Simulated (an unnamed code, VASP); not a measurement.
# Rb in VASP and in the unnamed code

```xyz
8
Lattice="8.8656 0.0000 0.0000 0.0000 8.8656 0.0000 0.0000 0.0000 8.8656" Properties=species:S:1:pos:R:3 pbc="T T T"
Rb    0.0000    0.0000    0.0000
Rb    4.4328    4.4328    4.4328
Rb    2.2164    0.0000    4.4328
Rb    6.6492    0.0000    4.4328
Rb    4.4328    2.2164    0.0000
Rb    4.4328    6.6492    0.0000
Rb    0.0000    4.4328    2.2164
Rb    0.0000    4.4328    6.6492
```

Alike in both runs: functional PBEsol; k mesh 3 × 3 × 3; occupations fermi-dirac, width 0.1 eV; no spin polarisation.

The unnamed code relaxed the structure, and its values are those at the end. VASP's run is a single point on that final structure, the one shown.

|  | VASP | unnamed code |
| --- | --- | --- |
| version | VASP 6.6.1 | unnamed code |
| potentials or method | VASP PAW PBE potentials, release 64 (Rb_sv) | plane waves (420 eV) with PAW, scalar-relativistic |
| plane-wave cutoff (eV) | 520 | 420 |
| valence electrons in the cell | 72 | 72 |

|  | VASP | unnamed code | unnamed code less VASP |
| --- | --- | --- | --- |
| pressure (GPa) | 0.0 | 0.0 | 0.00 |

VASP's potentials were made for PBE, not for PBEsol, and the unnamed code warns of the same on its side.

Time and hardware:

- unnamed code: 4.7 s of wall time on 4 threads of an Arm Neoverse V1, started by `dft run input.yaml --threads 4 --pin off --max-ram 8192MiB --backend cpu --events-out ev --progress --plain --runs-dir out`.

Each run was timed once on a shared host, so it is rough. The unnamed code's time covers its whole relaxation, of 2 steps. The unnamed code was a development build. These times show the scale of the cost.
